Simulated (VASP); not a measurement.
Wanted: the native input for a VASP 6.6.1 run.

```yaml
Task: single point
Functional: PBE
Potentials_or_basis: VASP PAW PBE potentials, release 64 (Ni)
Cutoff: 520 eV
k_mesh: 20 × 20 × 20
Occupations: gaussian, width 0.05 eV
Spin: no spin polarisation
Dipole_correction: no
Further_INCAR_settings: ALGO = Normal; EDIFF = 1e-06; NBANDS = 11
```

The structure of Ni lies in POSCAR:

```
Ni
1.0
    0.0000000000      1.7591346716      1.7591346716
    1.7591346716      0.0000000000      1.7591346716
    1.7591346716      1.7591346716      0.0000000000
Ni
1
Direct
    0.0000000000      0.0000000000      0.0000000000
```

These files were run (other wordings do the same):

INCAR

```
ALGO     = Normal         # electronic algorithm
EDIFF    = 1E-6           # SCF threshold, eV
ENCUT    = 520            # plane-wave cutoff, eV
GGA      = PE             # functional
ISIF     = 2              # what is computed and relaxed
ISMEAR   = 0              # smearing method
LASPH    = T              # aspherical terms in the spheres
LCHARG   = T              # write CHGCAR
LELF     = T              # ELF
LREAL    = F              # projectors in reciprocal space
LVHAR    = T            
LWAVE    = F              # write WAVECAR
NBANDS   = 11             # bands
NELM     = 100            # most SCF steps
PREC     = Accurate       # precision mode
SIGMA    = 0.05           # smearing width, eV
```

KPOINTS

```
k-points
0
Gamma
  20 20 20
```

Potentials or basis: VASP PAW PBE potentials, release 64 (Ni).

Command:

```sh
$ cat potpaw_PBE.64/Ni/POTCAR > POTCAR
$ mpirun -np 1 vasp_std > vasp.out
```

Results of the run:

| Property | Result |
| --- | --- |
| Pressure | -1.3 GPa |
| Band gap on the k mesh | zero (band 5 reaches 9.34 eV, above the bottom of band 6 at 8.38 eV) |

Caveat: the run has no spin polarisation.

It took 14 s on 1 thread of Intel(R) Xeon(R) Platinum 8559C (Emerald Rapids), on a shared host, peak memory 0.15 GiB.
